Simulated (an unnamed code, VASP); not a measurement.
**Two plane-wave programs on BAs**

```
As B
1.0
     0.00000    2.35622    2.35622
     2.35622    0.00000    2.35622
     2.35622    2.35622    0.00000
As B
1 1
Direct
  0.75000 0.75000 0.75000
  0.00000 0.00000 0.00000
```

Alike in both runs: task single point; functional B3LYP; k mesh 5 × 5 × 5; occupations fermi-dirac, width 0.05 eV; no spin polarisation.

```csv
,VASP,unnamed code
version,VASP 6.6.1,unnamed code
potentials or method,"VASP PAW PBE potentials, release 64 (As, B)",unnamed-code PAW
plane-wave cutoff (eV),520,420
valence electrons in the cell,8,18
```

```csv
,VASP,unnamed code,unnamed code less VASP
gap on the k mesh at the Fermi level (eV),2.50,2.47,-0.037
least direct gap on the mesh (eV),4.70,4.66,-0.038
pressure (GPa),11.1,10.7,-0.37
```

VASP's potentials were made for PBE, not for B3LYP. With one functional, cell and mesh, what is left measures potentials, basis and numerics. VASP's potentials hold 8 valence electrons a cell and the unnamed code's 18, so a difference there can come from the potentials and not from the codes.

The k mesh is coarse, so the values compare programs but aren't converged. Noted on the unnamed code's run: odd divisions of the mesh miss points on the zone boundary, where band edges often lie, so the gap on the mesh can be too wide.

Time and hardware:

- unnamed code: 22 s of wall time on 2 threads of an Intel Xeon at 2.5 GHz (Skylake/Cascade Lake), started by `dft run input.yaml --threads 2 --pin off --max-ram 5632MiB --backend cpu --events-out ev --progress --plain --runs-dir out`.

Each time is that of a single run on a shared host, so it is rough. A time includes anything else that the run computed. The unnamed code was a development build.
